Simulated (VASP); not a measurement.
Li: single point with PBEsol

System: Li, a slab with vacuum.

```
Li
1.0
     4.96290    0.00000    0.00000
     0.00000    3.03914    0.00000
     0.00000    0.00000   18.73066
Li
5
Direct
  0.00000 0.00000 0.34702
  0.50000 0.33333 0.42351
  0.00000 0.66667 0.50000
  0.50000 0.00000 0.57649
  0.00000 0.33333 0.65298
```

```yaml
Program: VASP 6.6.1
Task: single point
Functional: PBEsol
Potentials_or_basis: VASP PAW PBE potentials, release 64 (Li_sv)
Cutoff: 650 eV
k_mesh: 4 × 6 × 1
Occupations: methfessel-paxton, width 0.3 eV
Spin: no spin polarisation
```

* Largest force: 0.105 eV/Å
* Band gap on the k mesh: zero (an odd number of electrons rules out a gap without spin polarisation)

Forces on the atoms (eV/Å):
```
Li   0.000 -0.049  0.093
Li   0.000  0.062  0.039
Li   0.000  0.000  0.000
Li   0.000 -0.062 -0.039
Li   0.000  0.049 -0.093
```

Levels at points of the mesh, in eV from the Fermi level:
```
           k point  band 3  band 4  band 5  band 6  band 7  band 8  band 9  band 10  band 11  band 12
(0.00, 0.00, 0.00)  -46.07  -46.07  -45.97   -3.10   -2.07   -0.65    0.63     0.71     1.99     2.00
(0.50, 0.00, 0.00)  -46.07  -46.07  -45.97   -2.03   -1.84   -1.12   -0.65     0.31     0.85     1.38
(0.00, 0.50, 0.00)  -46.06  -46.06  -45.96   -0.08   -0.06    0.50    1.28     2.89     3.48     4.32
(0.50, 0.50, 0.00)  -46.06  -46.06  -45.96    0.46    0.66    1.05    1.37     1.65     3.35     3.42
```

It took 110 s on 1 thread of Intel Xeon 8481C, on a shared host, peak memory 0.44 GiB.

Caveat: the PAW data sets were made with another functional, which shifts forces and pressure a little.
